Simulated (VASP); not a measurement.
# MgZnO2 (an interface model) in VASP: further runs

MgZnO2 (an interface model) is run at these levels: PBEsol, PBEsol+D3(BJ); tasks: single point.

All numbers are computed with VASP 6.6.1; they aren't measurements. Logs are shortened: lines on timing, memory, paths and dates and some standing lists are left out, and cuts for length are marked.

**1. The cell of the first run**

The cell holds layers of an interface, 8 atoms: a = 5.215 Å, b = 3.230 Å, c = 5.704 Å, α = 90.00°, β = 90.00°, γ = 90.00°.

**2. Single point, PBEsol**

INCAR

```
SYSTEM = MgZnO2
PREC = Accurate
ENCUT = 520
EDIFF = 1E-6
ISMEAR = -1
SIGMA = 0.05
LREAL = .FALSE.
LASPH = .TRUE.
NELM = 120
ALGO = Normal
ISIF = 2
LWAVE = .FALSE.
LCHARG = .TRUE.
GGA = PS
LELF = .TRUE.
LVHAR = .TRUE.
NBANDS = 36
GGA_COMPAT = .FALSE.
```

KPOINTS

```
Automatic mesh
0
G
  3 4 2
  0 0 0
```

POSCAR

```
MgZnO2
1.0
    0.0000000000      0.0000000000      5.2145190000
    3.2299240000      0.0000000000      0.0000000000
    0.0000000000      5.7035350000      0.0000000000
Zn Mg O
2 2 4
Direct
    0.5030010000      0.5023190000      0.1531840000
    0.0041140000      0.0030550000      0.3324380000
    0.4890640000      0.9996770000      0.6457010000
    0.9986150000      0.5105380000      0.8321330000
    0.3733110000      0.9815130000      0.3384960000
    0.3689730000      0.5042570000      0.8172960000
    0.8709650000      0.4825670000      0.1784560000
    0.8807160000      0.0063010000      0.6503040000
```

Potentials or basis: VASP PAW PBE potentials, release 64 (Zn, Mg, O).

The run is started by

```console
$ cat potpaw_PBE.64/Zn/POTCAR potpaw_PBE.64/Mg/POTCAR potpaw_PBE.64/O/POTCAR > POTCAR
$ mpirun -np 1 vasp_std > vasp.out
```

OUTCAR:

```text
SYSTEM = MgZnO2
   PREC = Accurate
   ENCUT = 520
   EDIFF = 1E-6
   ISMEAR = -1
   LREAL = .FALSE.
   LASPH = .TRUE.
   NELM = 120
   ISIF = 2
   GGA = PS

 ion  position               nearest neighbor table
   1  0.503  0.502  0.153-   7 1.93   5 1.99   6 2.04   5 2.10   4 3.17   4 3.20   3 3.24   3 3.25
                             3 3.31   3 3.32
   2  0.004  0.003  0.332-   7 1.91   8 1.92   5 1.93   7 2.02   3 3.10   3 3.23   4 3.26   4 3.27
                             4 3.29   4 3.29
   3  0.489  1.000  0.646-   5 1.85   6 1.98   6 2.00   8 2.04   2 3.10   4 3.19   4 3.22   2 3.23
                             1 3.24   1 3.25   4 3.27   4 3.30   1 3.31   1 3.32
   4  0.999  0.511  0.832-   6 1.93   8 2.00   8 2.03   7 2.09   1 3.17   3 3.19   1 3.20   3 3.22
                             2 3.26   2 3.27   3 3.27   2 3.29   2 3.29   3 3.30
   5  0.373  0.982  0.338-   3 1.85   2 1.93   1 1.99   1 2.10
   6  0.369  0.504  0.817-   4 1.93   3 1.98   3 2.00   1 2.04
   7  0.871  0.483  0.178-   2 1.91   1 1.93   2 2.02   4 2.09
   8  0.881  0.006  0.650-   2 1.92   4 2.00   4 2.03   3 2.04

  LATTYP: Found a simple orthorhombic cell.
 ALAT       =     3.2299240000
 B/A-ratio  =     1.6144401540
 C/A-ratio  =     1.7658418588

  Lattice vectors:

 A1 = (  -3.2299240000,   0.0000000000,   0.0000000000)
 A2 = (   0.0000000000,   0.0000000000,   5.2145190000)
 A3 = (   0.0000000000,   5.7035350000,   0.0000000000)

Analysis of symmetry for initial positions (statically):
=====================================================================
 Subroutine PRICEL returns:
 Original cell was already a primitive cell.

 Routine SETGRP: Setting up the symmetry group for a
 simple orthorhombic supercell.

 Subroutine GETGRP returns: Found  1 space group operations
 (whereof  1 operations were pure point group operations)
 out of a pool of  8 trial point group operations.

The static configuration has the point symmetry C_1 .

Analysis of symmetry for dynamics (positions and initial velocities):
=====================================================================
 Subroutine PRICEL returns:
 Original cell was already a primitive cell.

 Routine SETGRP: Setting up the symmetry group for a
 simple orthorhombic supercell.

 Subroutine GETGRP returns: Found  1 space group operations
 (whereof  1 operations were pure point group operations)
 out of a pool of  8 trial point group operations.

The dynamic configuration has the point symmetry C_1 .

 Subroutine INISYM returns: Found  1 space group operations
 (whereof  1 operations are pure point group operations),
 and found     1 'primitive' translations

----------------------------------------------------------------------------------------

                                     Primitive cell

  volume of cell :      96.0618

  direct lattice vectors                    reciprocal lattice vectors
     0.000000000  0.000000000  5.214519000     0.000000000  0.000000000  0.191772242
     3.229924000  0.000000000  0.000000000     0.309604808  0.000000000  0.000000000
     0.000000000  5.703535000  0.000000000     0.000000000  0.175329861  0.000000000

  length of vectors
     5.214519000  3.229924000  5.703535000     0.191772242  0.309604808  0.175329861

  position of ions in fractional coordinates (direct lattice)
     0.503001000  0.502319000  0.153184000
     0.004114000  0.003055000  0.332438000
     0.489064000  0.999677000  0.645701000
     0.998615000  0.510538000  0.832133000
     0.373311000  0.981513000  0.338496000
     0.368973000  0.504257000  0.817296000
     0.870965000  0.482567000  0.178456000
     0.880716000  0.006301000  0.650304000

  ion indices of the primitive-cell ions
   primitive index   ion index
                 1           1
                 2           2
                 3           3
                 4           4
                 5           5
                 6           6
                 7           7
                 8           8

----------------------------------------------------------------------------------------

 KPOINTS: Automatic mesh

Automatic generation of k-mesh.
 Grid dimensions read from file:
 generate k-points for:    3    4    2

 Generating k-lattice:

  Cartesian coordinates                     Fractional coordinates (reciprocal lattice)
     0.000000000  0.000000000  0.063924081     0.333333333  0.000000000  0.000000000
     0.077401202  0.000000000  0.000000000     0.000000000  0.250000000  0.000000000
     0.000000000  0.087664931  0.000000000     0.000000000  0.000000000  0.500000000

  Length of vectors
     0.063924081  0.077401202  0.087664931

  Shift w.r.t. Gamma in fractional coordinates (k-lattice)
     0.000000000  0.000000000  0.000000000

 Subroutine IBZKPT returns following result:
 ===========================================

 Found     14 irreducible k-points:

 Following reciprocal coordinates:
            Coordinates               Weight
  0.000000  0.000000  0.000000      1.000000
  0.333333  0.000000  0.000000      2.000000
  0.000000  0.250000  0.000000      2.000000
  0.333333  0.250000  0.000000      2.000000
 -0.333333  0.250000  0.000000      2.000000
  0.000000  0.500000  0.000000      1.000000
  0.333333  0.500000  0.000000      2.000000
  0.000000  0.000000  0.500000      1.000000
  0.333333  0.000000  0.500000      2.000000
  0.000000  0.250000  0.500000      2.000000
  0.333333  0.250000  0.500000      2.000000
 -0.333333  0.250000  0.500000      2.000000
  0.000000  0.500000  0.500000      1.000000
  0.333333  0.500000  0.500000      2.000000
   k-points           NKPTS =     14   k-points in BZ     NKDIM =     14   number of bands    NBANDS=     36
   number of dos      NEDOS =    301   number of ions     NIONS =      8
   total plane-waves  NPLWV =  40320
   dimension x,y,z NGX =    40 NGY =   24 NGZ =   42
   dimension x,y,z NGXF=    80 NGYF=   48 NGZF=   84
   ions per type =               2   2   4
   NGX,Y,Z   is equivalent  to a cutoff of  12.75, 12.35, 12.24 a.u.
   NGXF,Y,Z  is equivalent  to a cutoff of  25.51, 24.71, 24.48 a.u.
 SYSTEM =  MgZnO2
   PREC   = accura    normal or accurate (medium, high low for compatibility)
   ISTART =      0    job   : 0-new  1-cont  2-samecut
   ICHARG =      2    charge: 1-file 2-atom 10-const
   ISPIN  =      1    spin polarized calculation?
   LNONCOLLINEAR =      F non collinear calculations
   LSORBIT =      F    spin-orbit coupling
   LASPH  =      T    aspherical Exc in radial PAW
   ENCUT  =  520.0 eV  38.22 Ry    6.18 a.u.   9.70  6.01 10.60*2*pi/ulx,y,z
   NELM   =    120;   NELMIN=  2; NELMDL= -5     # of ELM steps
   EDIFF  = 0.1E-05   stopping-criterion for ELM
   LREAL  =      F    real-space projection
[... 7 lines left out ...]
   TEBEG  =    0.0;   TEEND  =   0.0 temperature during run
   PSTRESS=    0.0 pullay stress
   NELECT =      52.0000    total number of electrons
   NUPDOWN=      -1.0000    fix difference up-down
   EMIN   =  10.00;   EMAX   =-10.00  energy-range for DOS
   EFERMI =   0.00;   METHOD = LEGACY
   ISMEAR =    -1;   SIGMA  =   0.05  broadening in eV -4-tet -1-fermi 0-gaus
   EFERMI_NEDOS =   21; number of points for ismear=-14 and -15
   IALGO  =     38    algorithm
   IMIX   =      4    mixing-type and parameters
     AMIX     =   0.40;   BMIX     =  1.00
     AMIX_MAG =   1.60;   BMIX_MAG =  1.00
  volume/ion in A,a.u.               =      12.01        81.03
  Fermi-wavevector in a.u.,A,eV,Ry     =   1.334215  2.521300 24.220124  1.780129
  Thomas-Fermi vector in A             =   2.463013
   LORBIT       =      0    0 simple, 1 ext, 2 COOP (PROOUT), +10 PAW based schemes
   GGA     = PS    functional components
   LHFCALC =     F    Hartree Fock is set to
   AEXX    =    0.0000 exact exchange contribution
   IVDW    =     0    specifies the selected vdW correction
   LEPSILON=     F    determine dielectric tensor
   LRPA    =     F    only Hartree local field effects (RPA)
 non-spin polarized calculation
  energy-cutoff  :      520.00
  volume of cell :       96.06
 maximum number of plane-waves:      2598
   NGX = 19   NGY = 13   NGZ = 21

 number of electron      52.0000012 magnetization

 Free energy of the ion-electron system (eV)
  ---------------------------------------------------
  ext. energy  EPLUGINS =         0.00000000
  ---------------------------------------------------
  free energy    TOTEN  =       -43.65622919 eV

  energy without entropy =      -43.65622918  energy(sigma->0) =      -43.65622919

 E-fermi :   2.0207     XC(G=0): -10.5116

 val. band max:        1.1874347951   @ k =   0.0000   0.0000   0.0000
 cond. band min:       2.8335887345   @ k =   0.0000   0.0000   0.0000
 fundamental gap:      1.6461539393
 Fermi energy:         2.0206664168

 k-point     1 :       0.0000    0.0000    0.0000
  band No.  band energies     occupation
      1     -16.2190      2.00000
      2     -15.5720      2.00000
      3     -15.3406      2.00000
      4     -14.9908      2.00000
      5      -4.2486      2.00000
      6      -4.1278      2.00000
[... 28 lines left out ...]
     35      13.3289      0.00000
     36      13.8241      0.00000

 k-point     2 :       0.3333    0.0000    0.0000
  band No.  band energies     occupation
      1     -16.0552      2.00000
      2     -15.7257      2.00000
      3     -15.2845      2.00000
      4     -15.0658      2.00000
      5      -4.4567      2.00000
      6      -4.2881      2.00000
[... 28 lines left out ...]
     35      13.2317      0.00000
     36      13.9367      0.00000
[... 427 lines left out ...]
     35      12.4004      0.00000
     36      12.5285      0.00000

 k-point    14 :       0.3333    0.5000    0.5000
  band No.  band energies     occupation
      1     -15.6011      2.00000
      2     -15.5583      2.00000
      3     -15.1179      2.00000
      4     -14.9442      2.00000
      5      -4.3636      2.00000
      6      -4.2681      2.00000
[... 28 lines left out ...]
     35      12.5076      0.00000
     36      12.6250      0.00000

------------------------ aborting loop because EDIFF is reached ----------------------------------------

  FORCE on cell =-STRESS in cart. coord.  units (eV):
  Direction    XX          YY          ZZ          XY          YZ          ZX
  --------------------------------------------------------------------------------------
  -------------------------------------------------------------------------------------
  Total       -0.6074532     -0.6059725      0.7542034     -0.3285086      0.6527187     -0.5708626
  in kB      -10.1314757    -10.1067799     12.5790661     -5.4790668     10.8864426     -9.5211964
  external PRESSURE =      -2.5530632 kB  Pullay stress =       0.0000000 kB

 VOLUME and BASIS-vectors are now :
 -----------------------------------------------------------------------------
  energy-cutoff  :      520.00
  volume of cell :       96.06
      direct lattice vectors                 reciprocal lattice vectors
     0.000000000  0.000000000  5.214519000     0.000000000  0.000000000  0.191772242
     3.229924000  0.000000000  0.000000000     0.309604808  0.000000000  0.000000000
     0.000000000  5.703535000  0.000000000     0.000000000  0.175329861  0.000000000

 POSITION                                       TOTAL-FORCE (eV/Angst)
 -----------------------------------------------------------------------------------
      1.62245      0.87369      2.62291        -0.236834     -0.038459     -0.651939
      0.00987      1.89607      0.02145        -0.492084      0.040127     -0.273890
      3.22888      3.68278      2.55023         0.162470      1.267830      0.756309
      1.64900      4.74610      5.20730        -0.169864     -0.108664     -0.672360
      3.17021      1.93062      1.94664         0.238678     -1.717046      0.248843
      1.62871      4.66148      1.92402        -0.138162      0.575662      0.647517
      1.55865      1.01783      4.54166         0.611461     -1.280645      0.365419
      0.02035      3.70903      4.59251         0.024334      1.261195     -0.419898
 -----------------------------------------------------------------------------------
    total drift:                                0.000279      0.000166      0.002481

  FREE ENERGIE OF THE ION-ELECTRON SYSTEM (eV)
  ---------------------------------------------------
  free  energy   TOTEN  =       -43.6562291941 eV

  energy  without entropy=      -43.6562291813  energy(sigma->0) =      -43.65622919
```

It took 51 s on 1 thread of Intel Xeon Platinum 8488C (Sapphire Rapids), shared host; peak memory 0.21 GiB.

Results:

```yaml
Free_energy: -43.6562 eV
Pressure: -0.3 GPa
Largest_force: 1.751 eV/Å
Band_gap_on_the_k_mesh: 1.65 eV
```

Forces on the atoms (eV/Å):
```
Zn  -0.237 -0.038 -0.652
Zn  -0.492  0.040 -0.274
Mg   0.162  1.268  0.756
Mg  -0.170 -0.109 -0.672
O    0.239 -1.717  0.249
O   -0.138  0.576  0.648
O    0.611 -1.281  0.365
O    0.024  1.261 -0.420
```

Levels at points of the mesh, in eV from the valence-band top:
| k point | band 23 | band 24 | band 25 | band 26 | band 27 | band 28 | band 29 | band 30 |
| --- | --- | --- | --- | --- | --- | --- | --- | --- |
| (0.00, 0.00, 0.00) | -0.78 | -0.27 | -0.17 | 0.00 | 1.65 | 5.99 | 6.74 | 7.09 |
| (0.00, 0.50, 0.00) | -1.54 | -1.20 | -1.03 | -0.94 | 6.25 | 6.31 | 7.32 | 7.76 |
| (0.00, 0.00, 0.50) | -0.85 | -0.72 | -0.26 | -0.05 | 3.51 | 4.45 | 7.22 | 7.69 |
| (0.00, 0.50, 0.50) | -1.50 | -1.18 | -0.76 | -0.67 | 5.96 | 6.33 | 6.92 | 7.37 |

Caveat: the k points lie up to 0.55 Å⁻¹ apart; the PAW data sets were made with another functional, which shifts forces and pressure a little.

**3. Single point, PBEsol+D3(BJ)**

INCAR

```
  ALGO = Normal
  EDIFF = 1E-6
  ENCUT = 520
  GGA = PS
  GGA_COMPAT = False
  ISIF = 2
  ISMEAR = -1
  IVDW = 12
  LASPH = True
  LCHARG = False
  LREAL = False
  LWAVE = False
  NBANDS = 36
  NELM = 120
  PREC = Accurate
  SIGMA = 0.05
```

KPOINTS

```
k-points
0
Gamma
  3 4 2
```

POSCAR is that of step 2.

Potentials or basis: VASP PAW PBE potentials, release 64 (Zn, Mg, O).

The run is started by

```console
$ cat potpaw_PBE.64/Zn/POTCAR potpaw_PBE.64/Mg/POTCAR potpaw_PBE.64/O/POTCAR > POTCAR
$ mpirun -np 1 vasp_std > vasp.out
```

OUTCAR:

```text
EDIFF = 1E-6
   ENCUT = 520
   GGA = PS
   ISIF = 2
   ISMEAR = -1
   IVDW = 12
   LASPH = True
   LREAL = False
   NELM = 120
   PREC = Accurate
 IVDW          = 12

 ion  position               nearest neighbor table
   1  0.503  0.502  0.153-   7 1.93   5 1.99   6 2.04   5 2.10   4 3.17   4 3.20   3 3.24   3 3.25
                             3 3.31   3 3.32
   2  0.004  0.003  0.332-   7 1.91   8 1.92   5 1.93   7 2.02   3 3.10   3 3.23   4 3.26   4 3.27
                             4 3.29   4 3.29
[... 756 lines left out ...]
  -------------------------------------------------------------------------------------
  Total      -2.13265    -2.13644    -0.78342    -0.32795     0.65283    -0.57071
  in kB     -35.56956   -35.63283   -13.06635    -5.46976    10.88825    -9.51864
  external pressure =      -28.09 kB  Pullay stress =        0.00 kB

 VOLUME and BASIS-vectors are now :
 -----------------------------------------------------------------------------
  energy-cutoff  :      520.00
  volume of cell :       96.06
      direct lattice vectors                 reciprocal lattice vectors
     0.000000000  0.000000000  5.214519000     0.000000000  0.000000000  0.191772242
     3.229924000  0.000000000  0.000000000     0.309604808  0.000000000  0.000000000
     0.000000000  5.703535000  0.000000000     0.000000000  0.175329861  0.000000000

 POSITION                                       TOTAL-FORCE (eV/Angst)
 -----------------------------------------------------------------------------------
      1.62245      0.87369      2.62291        -0.236744     -0.038514     -0.651945
      0.00987      1.89607      0.02145        -0.492189      0.038967     -0.274870
      3.22888      3.68278      2.55023         0.162355      1.268587      0.755795
      1.64900      4.74610      5.20730        -0.169908     -0.108037     -0.673300
      3.17021      1.93062      1.94664         0.238747     -1.717306      0.249543
      1.62871      4.66148      1.92402        -0.138105      0.575890      0.648348
      1.55865      1.01783      4.54166         0.611550     -1.281185      0.365869
      0.02035      3.70903      4.59251         0.024294      1.261599     -0.419441
 -----------------------------------------------------------------------------------
    total drift:                                0.000279      0.000166      0.002481

  FREE ENERGIE OF THE ION-ELECTRON SYSTEM (eV)
  ---------------------------------------------------
  free  energy   TOTEN  =       -45.1447788397 eV

  energy  without entropy=      -45.1447788269  energy(sigma->0) =      -45.14477883
```

stdout:

```text
POSCAR found type information on POSCAR ZnMgO
 POSCAR found :  3 types and       8 ions
 scaLAPACK will be used
 -----------------------------------------------------------------------------
|                                                                             |
|                                                                             |
|     You enforced a specific xc type in the INCAR file but a different       |
|     I HOPE YOU KNOW WHAT YOU ARE DOING!                                     |
|                                                                             |
 -----------------------------------------------------------------------------

 LDA part: xc-table for (Slater+PW92), standard interpolation
 POSCAR, INCAR and KPOINTS ok, starting setup
 FFT: planning ... GRIDC
 FFT: planning ... GRID_SOFT
 FFT: planning ... GRID
 WAVECAR not read
 entering main loop
```

Wall time 58 s (1 thread of Intel Xeon Platinum 8488C (Sapphire Rapids), shared host); peak memory 0.21 GiB.

Results:

- Free energy: -45.1448 eV
- Pressure: -2.8 GPa
- Largest force: 1.752 eV/Å
- Band gap on the k mesh: 1.65 eV
- Dispersion energy per atom: -0.186 eV

Forces in eV/Å, atoms in the order of the input:
```
Zn  -0.237 -0.039 -0.652
Zn  -0.492  0.039 -0.275
Mg   0.162  1.269  0.756
Mg  -0.170 -0.108 -0.673
O    0.239 -1.717  0.250
O   -0.138  0.576  0.648
O    0.612 -1.281  0.366
O    0.024  1.262 -0.419
```

Caveat: the k points lie up to 0.55 Å⁻¹ apart; three body term missing; the PAW data sets were made with another functional, which shifts forces and pressure a little.
